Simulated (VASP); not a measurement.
# Mn (P6_3/mmc) in VASP: notebook

Mn is run at these levels: PBE; tasks: single point.

Program: VASP 6.6.1. These are calculated values, not measurements. Logs are shortened: lines on timing, memory, paths and dates and some standing lists are left out, and cuts for length are marked.

**1. The cell of the first run**

It takes space group P6_3/mmc (No. 194, hexagonal). Conventional cell: a = 2.484 Å, b = 2.484 Å, c = 4.026 Å, α = 90.00°, β = 90.00°, γ = 120.00°. Within 3.3 Å of Mn (site symmetry -6m2) lie 12 Mn at 2.47 to 2.48 Å.

**2. Single point, PBE**

The input, INCAR:

```
SYSTEM = Mn
ALGO = Normal ; EDIFF = 1E-6
ENCUT = 520 ; GGA = PE
ISIF = 2 ; ISMEAR = -1
LASPH = .TRUE. ; LCHARG = .TRUE.
LELF = .TRUE. ; LREAL = .FALSE.
LVHAR = .TRUE. ; LWAVE = .FALSE.
NBANDS = 20 ; NELM = 100
PREC = Accurate ; SIGMA = 0.05
```

The input, KPOINTS:

```
k-points
0
G
  15 15 8
  0 0 0
```

The input, POSCAR:

```
Mn
1.0
    2.4836457705      0.0000000000      0.0000000000
   -1.2418228852      2.1509003313      0.0000000000
    0.0000000000      0.0000000000      4.0261950000
Mn
2
Direct
    0.6666666667      0.3333333333      0.7500000000
    0.3333333333      0.6666666667      0.2500000000
```

Potentials or basis: VASP PAW PBE potentials, release 64 (Mn_pv).

Started as:

```
cat potpaw_PBE.64/Mn_pv/POTCAR > POTCAR
mpirun -np 1 vasp_std > vasp.out
```

OUTCAR:

```text
SYSTEM = Mn
   EDIFF = 1E-6
   ENCUT = 520
   GGA = PE
   ISIF = 2
   ISMEAR = -1
   LASPH = .TRUE.
   LREAL = .FALSE.
   NELM = 100
   PREC = Accurate

 ion  position               nearest neighbor table
   1  0.667  0.333  0.750-   2 2.47   2 2.47   2 2.47   2 2.47   2 2.47   2 2.47
   2  0.333  0.667  0.250-   1 2.47   1 2.47   1 2.47   1 2.47   1 2.47   1 2.47

  LATTYP: Found a hexagonal cell.
 ALAT       =     2.4836457705
 C/A-ratio  =     1.6210826229

  Lattice vectors:

 A1 = (   2.4836457705,   0.0000000000,   0.0000000000)
 A2 = (  -1.2418228852,   2.1509003313,   0.0000000000)
 A3 = (   0.0000000000,   0.0000000000,   4.0261950000)

Analysis of symmetry for initial positions (statically):
=====================================================================
 Subroutine PRICEL returns:
 Original cell was already a primitive cell.

 Routine SETGRP: Setting up the symmetry group for a
 hexagonal supercell.

 Subroutine GETGRP returns: Found 24 space group operations
 (whereof 12 operations were pure point group operations)
 out of a pool of 24 trial point group operations.

The static configuration has the point symmetry D_3d.
 The point group associated with its full space group is D_6h.

Analysis of symmetry for dynamics (positions and initial velocities):
=====================================================================
 Subroutine PRICEL returns:
 Original cell was already a primitive cell.

 Routine SETGRP: Setting up the symmetry group for a
 hexagonal supercell.

 Subroutine GETGRP returns: Found 24 space group operations
 (whereof 12 operations were pure point group operations)
 out of a pool of 24 trial point group operations.

The dynamic configuration has the point symmetry D_3d.
 The point group associated with its full space group is D_6h.

 Subroutine INISYM returns: Found 24 space group operations
 (whereof 12 operations are pure point group operations),
 and found     1 'primitive' translations

----------------------------------------------------------------------------------------

                                     Primitive cell

  volume of cell :      21.5082

  direct lattice vectors                    reciprocal lattice vectors
     2.483645770  0.000000000  0.000000000     0.402633907  0.232460795  0.000000000
    -1.241822885  2.150900331  0.000000000     0.000000000  0.464921589  0.000000000
     0.000000000  0.000000000  4.026195000     0.000000000  0.000000000  0.248373464

  length of vectors
     2.483645770  2.483645771  4.026195000     0.464921589  0.464921589  0.248373464

  position of ions in fractional coordinates (direct lattice)
     0.666666667  0.333333333  0.750000000
     0.333333333  0.666666667  0.250000000

  ion indices of the primitive-cell ions
   primitive index   ion index
                 1           1
                 2           2

----------------------------------------------------------------------------------------

 KPOINTS: k-points

Automatic generation of k-mesh.
 Grid dimensions read from file:
 generate k-points for:   15   15    8

 Generating k-lattice:

  Cartesian coordinates                     Fractional coordinates (reciprocal lattice)
     0.026842260  0.015497386  0.000000000     0.066666667  0.000000000  0.000000000
     0.000000000  0.030994773  0.000000000     0.000000000  0.066666667  0.000000000
     0.000000000  0.000000000  0.031046683     0.000000000  0.000000000  0.125000000

  Length of vectors
     0.030994773  0.030994773  0.031046683

  Shift w.r.t. Gamma in fractional coordinates (k-lattice)
     0.000000000  0.000000000  0.000000000

 Subroutine IBZKPT returns following result:
 ===========================================

 Found    135 irreducible k-points:

 Following reciprocal coordinates:
            Coordinates               Weight
  0.000000  0.000000  0.000000      1.000000
  0.066667  0.000000  0.000000      6.000000
  0.133333  0.000000  0.000000      6.000000
  0.200000  0.000000  0.000000      6.000000
  0.266667  0.000000  0.000000      6.000000
  0.333333  0.000000  0.000000      6.000000
[... 16 lines left out ...]
  0.333333  0.200000  0.000000     12.000000
  0.400000  0.200000  0.000000      6.000000
 [... further k-points ...]
   k-points           NKPTS =    135   k-points in BZ     NKDIM =    135   number of bands    NBANDS=     20
   number of dos      NEDOS =    301   number of ions     NIONS =      2
   total plane-waves  NPLWV =   9720
   dimension x,y,z NGX =    18 NGY =   18 NGZ =   30
   dimension x,y,z NGXF=    36 NGYF=   36 NGZF=   60
   ions per type =               2
   NGX,Y,Z   is equivalent  to a cutoff of  12.05, 12.05, 12.39 a.u.
   NGXF,Y,Z  is equivalent  to a cutoff of  24.10, 24.10, 24.77 a.u.
 SYSTEM =  Mn
   PREC   = accura    normal or accurate (medium, high low for compatibility)
   ISTART =      0    job   : 0-new  1-cont  2-samecut
   ICHARG =      2    charge: 1-file 2-atom 10-const
   ISPIN  =      1    spin polarized calculation?
   LNONCOLLINEAR =      F non collinear calculations
   LSORBIT =      F    spin-orbit coupling
   LASPH  =      T    aspherical Exc in radial PAW
   ENCUT  =  520.0 eV  38.22 Ry    6.18 a.u.   4.62  4.62  7.49*2*pi/ulx,y,z
   NELM   =    100;   NELMIN=  2; NELMDL= -5     # of ELM steps
   EDIFF  = 0.1E-05   stopping-criterion for ELM
   LREAL  =      F    real-space projection
   EDIFFG = 0.1E-04   stopping-criterion for IOM
   NSW    =      0    number of steps for IOM
   IBRION =     -1    ionic relax: 0-MD 1-quasi-New 2-CG
   NFREE  =      0    steps in history (QN), initial steepest desc. (CG)
   ISIF   =      2    stress and relaxation
   ISYM   =      2    0-nonsym 1-usesym 2-fastsym
   POTIM  = 0.5000    time-step for ionic-motion
   TEBEG  =    0.0;   TEEND  =   0.0 temperature during run
   PSTRESS=    0.0 pullay stress
   NELECT =      26.0000    total number of electrons
   NUPDOWN=      -1.0000    fix difference up-down
   EMIN   =  10.00;   EMAX   =-10.00  energy-range for DOS
[... 5 lines left out ...]
     AMIX     =   0.40;   BMIX     =  1.00
     AMIX_MAG =   1.60;   BMIX_MAG =  1.00
  volume/ion in A,a.u.               =      10.75        72.57
  Fermi-wavevector in a.u.,A,eV,Ry     =   1.743938  3.295565 41.379665  3.041320
  Thomas-Fermi vector in A             =   2.815914
   LORBIT       =      0    0 simple, 1 ext, 2 COOP (PROOUT), +10 PAW based schemes
   GGA     = PE    functional components
   LHFCALC =     F    Hartree Fock is set to
   AEXX    =    0.0000 exact exchange contribution
   IVDW    =     0    specifies the selected vdW correction
   LEPSILON=     F    determine dielectric tensor
   LRPA    =     F    only Hartree local field effects (RPA)
 non-spin polarized calculation
  energy-cutoff  :      520.00
  volume of cell :       21.51
 maximum number of plane-waves:       590
   NGX =  9   NGY =  9   NGZ = 15

 number of electron      26.0000029 magnetization

 Free energy of the ion-electron system (eV)
  ---------------------------------------------------
  ext. energy  EPLUGINS =         0.00000000
  ---------------------------------------------------
  free energy    TOTEN  =       -17.89945055 eV

  energy without entropy =      -17.87647414  energy(sigma->0) =      -17.88796234

 E-fermi :  10.3417     XC(G=0): -14.0157

 val. band max:       10.3405109999   @ k =   0.2000   0.0000   0.2500
 cond. band min:      10.3451812781   @ k =   0.1333   0.1333   0.3750
 fundamental gap:      0.0046702781
 Fermi energy:        10.3416647679

 k-point     1 :       0.0000    0.0000    0.0000
  band No.  band energies     occupation
      1     -37.9198      2.00000
      2     -37.2598      2.00000
      3     -37.2598      2.00000
      4     -37.1565      2.00000
      5     -37.1565      2.00000
      6     -37.1505      2.00000
[... 12 lines left out ...]
     19      19.6058      0.00000
     20      31.1176      0.00000

 k-point     2 :       0.0667    0.0000    0.0000
  band No.  band energies     occupation
      1     -37.9088      2.00000
      2     -37.2842      2.00000
      3     -37.2676      2.00000
      4     -37.1819      2.00000
      5     -37.1601      2.00000
      6     -37.1546      2.00000
[... 12 lines left out ...]
     19      19.6060      0.00000
     20      30.8191      0.00000

 k-point     3 :       0.1333    0.0000    0.0000
  band No.  band energies     occupation
      1     -37.8766      2.00000
      2     -37.3533      2.00000
      3     -37.2893      2.00000
      4     -37.2528      2.00000
      5     -37.1708      2.00000
      6     -37.1671      2.00000
[... 12 lines left out ...]
     19      19.6133      0.00000
     20      29.3335      0.00000

 k-point     4 :       0.2000    0.0000    0.0000
  band No.  band energies     occupation
      1     -37.8266      2.00000
      2     -37.4559      2.00000
      3     -37.3549      2.00000
      4     -37.3204      2.00000
      5     -37.1882      2.00000
      6     -37.1873      2.00000
[... 12 lines left out ...]
     19      19.6423      0.00000
     20      26.8686      0.00000

 k-point     5 :       0.2667    0.0000    0.0000
  band No.  band energies     occupation
      1     -37.7635      2.00000
      2     -37.5745      2.00000
      3     -37.4690      2.00000
      4     -37.3550      2.00000
      5     -37.2179      2.00000
      6     -37.2070      2.00000
[... 12 lines left out ...]
     19      19.6735      0.00000
     20      24.3400      0.00000
[... 353 lines left out ...]
      6     -37.2654      2.00000
[... 12 lines left out ...]
     19      20.0894      0.00000
     20      23.1164      0.00000

 k-point    22 :       0.2667    0.2000    0.0000
  band No.  band energies     occupation
      1     -37.7032      2.00000
      2     -37.6439      2.00000
      3     -37.6115      2.00000
      4     -37.4579      2.00000
      5     -37.3418      2.00000
      6     -37.3066      2.00000
[... 12 lines left out ...]
     19      20.7253      0.00000
     20      21.6813      0.00000

 k-point    23 :       0.3333    0.2000    0.0000
  band No.  band energies     occupation
      1     -37.7531      2.00000
      2     -37.6505      2.00000
      3     -37.5531      2.00000
      4     -37.5098      2.00000
      5     -37.3693      2.00000
      6     -37.3490      2.00000
[... 12 lines left out ...]
     19      21.4989      0.00000
     20      22.2778      0.00000

 k-point    24 :       0.4000    0.2000    0.0000
  band No.  band energies     occupation
      1     -37.7705      2.00000
      2     -37.6483      2.00000
      3     -37.5331      2.00000
      4     -37.5249      2.00000
      5     -37.3788      2.00000
      6     -37.3715      2.00000
[... 12 lines left out ...]
     19      21.4213      0.00000
     20      23.2756      0.00000

 [... further k-points ...]
[... 5 lines left out ...]
  --------------------------------------------------------------------------------------
  -------------------------------------------------------------------------------------
  Total       -0.1599748     -0.1599748     -0.1973929     -0.0000000      0.0000000      0.0000000
  in kB      -11.9167356    -11.9167356    -14.7040650     -0.0000000      0.0000000      0.0000000
  external PRESSURE =     -12.8458454 kB  Pullay stress =       0.0000000 kB

 VOLUME and BASIS-vectors are now :
 -----------------------------------------------------------------------------
  energy-cutoff  :      520.00
  volume of cell :       21.51
      direct lattice vectors                 reciprocal lattice vectors
     2.483645770  0.000000000  0.000000000     0.402633907  0.232460795  0.000000000
    -1.241822885  2.150900331  0.000000000     0.000000000  0.464921589  0.000000000
     0.000000000  0.000000000  4.026195000     0.000000000  0.000000000  0.248373464

 POSITION                                       TOTAL-FORCE (eV/Angst)
 -----------------------------------------------------------------------------------
      1.24182      0.71697      3.01965         0.000000     -0.000000      0.000000
     -0.00000      1.43393      1.00655        -0.000000      0.000000      0.000000
 -----------------------------------------------------------------------------------
    total drift:                               -0.000000      0.000000     -0.000000

  FREE ENERGIE OF THE ION-ELECTRON SYSTEM (eV)
  ---------------------------------------------------
  free  energy   TOTEN  =       -17.8994505477 eV

  energy  without entropy=      -17.8764741360  energy(sigma->0) =      -17.88796234
```

Wall time 42 s (1 thread of Intel Xeon Platinum 8375C at 2.90GHz (Ice Lake), shared host); peak memory 0.16 GiB.

Results:

```
Free energy            : -17.8995 eV
Pressure               : -1.3 GPa
Band gap on the k mesh : zero (band 13 reaches 11.23 eV, above the bottom of band 14 at 9.33 eV)
```

Caveat: the run has no spin polarisation.

**3. Single point, PBE, collinear spin, antiferromagnetic start**

The input, INCAR:

```
PREC = Accurate
ENCUT = 520
EDIFF = 1E-6
ISMEAR = -1
SIGMA = 0.05
LREAL = False
LASPH = True
NELM = 150
ALGO = Normal
ISIF = 2
LWAVE = False
LCHARG = False
ISPIN = 2
MAGMOM = 4 -4
LORBIT = 11
LMAXMIX = 4
GGA = PE
NBANDS = 24
```

The input, KPOINTS:

```
Automatic mesh
0
Gamma
  15 15 8
```

POSCAR is that of step 2.

Potentials or basis: VASP PAW PBE potentials, release 64 (Mn_pv).

Started as:

```
cat potpaw_PBE.64/Mn_pv/POTCAR > POTCAR
mpirun -np 1 vasp_std > vasp.out
```

It took 3.2 min on 1 thread of Intel Xeon Platinum 8375C at 2.90GHz (Ice Lake), shared host; peak memory 0.2 GiB.

Results (log left out):

```
Free energy                                           : -17.9013 eV
Pressure                                              : -0.2 GPa
Band gap on the k mesh                                : zero (filled and empty bands overlap)
Net moment                                            : 0.00 μB per cell
Site moments                                          : Mn +0.47, -0.47 μB
Valence electrons inside the program's atomic spheres : Mn 11.98
```

Levels at points of the mesh, in eV from the Fermi level:
Spin up:
```
           k point  band 10  band 11  band 12  band 13  band 14  band 15  band 16  band 17
(0.00, 0.00, 0.00)    -0.99    -0.95    -0.40    -0.40     0.02     0.02     0.72     1.68
(0.00, 0.00, 0.50)    -1.38    -1.12    -1.12    -0.92    -0.92     0.99     0.99     1.44
```
Spin down:
| k point | band 11 | band 12 | band 13 | band 14 | band 15 | band 16 |
| --- | --- | --- | --- | --- | --- | --- |
| (0.00, 0.00, 0.00) | -0.95 | -0.40 | -0.40 | 0.02 | 0.02 | 0.72 |
| (0.00, 0.00, 0.50) | -1.12 | -1.12 | -0.92 | -0.92 | 0.99 | 0.99 |

Caveat: the moment fell far below its start of 4 μB, so a state of higher moment may lie lower in energy.

**4. Single point, PBE, collinear spin, antiferromagnetic start**

The input, INCAR:

```
SYSTEM = Mn
PREC = Accurate
ENCUT = 520
EDIFF = 1E-6
ISMEAR = -1
SIGMA = 0.05
LREAL = .False.
LASPH = .True.
NELM = 150
ALGO = Normal
ISIF = 2
LWAVE = .False.
LCHARG = .False.
ISPIN = 2
MAGMOM = 4 -4
LORBIT = 11
LMAXMIX = 4
GGA = PE
NBANDS = 24
```

The input, KPOINTS:

```
Automatic mesh
0
Gamma
  15 15 8
  0 0 0
```

POSCAR is that of step 3.

Started as:

```
cat potpaw_PBE.64/Mn_pv/POTCAR > POTCAR
mpirun -np 1 vasp_std > vasp.out
```

Run time: 3.7 min. Hardware: 1 thread of Intel Xeon Platinum 8375C at 2.90GHz (Ice Lake), shared host; peak memory 0.2 GiB.

Results (log left out):

| Item | Value |
| --- | --- |
| Free energy | -17.9013 eV |
| Pressure | -0.2 GPa |
| Band gap on the k mesh | zero (filled and empty bands overlap) |
| Net moment | 0.00 μB per cell |
| Site moments | Mn +0.47, -0.47 μB |
| Valence electrons inside the program's atomic spheres | Mn 11.98 |

Levels at points of the mesh, in eV from the Fermi level:
Spin up:
| k point | band 10 | band 11 | band 12 | band 13 | band 14 | band 15 | band 16 | band 17 |
| --- | --- | --- | --- | --- | --- | --- | --- | --- |
| (0.00, 0.00, 0.00) | -0.99 | -0.95 | -0.40 | -0.40 | 0.02 | 0.02 | 0.72 | 1.68 |
| (0.00, 0.00, 0.50) | -1.38 | -1.12 | -1.12 | -0.92 | -0.92 | 0.99 | 0.99 | 1.44 |
Spin down:
```csv
k point,band 11,band 12,band 13,band 14,band 15,band 16
"(0.00, 0.00, 0.00)",-0.95,-0.40,-0.40,0.02,0.02,0.72
"(0.00, 0.00, 0.50)",-1.12,-1.12,-0.92,-0.92,0.99,0.99
```

Caveat: the moment fell far below its start of 4 μB, so a state of higher moment may lie lower in energy.
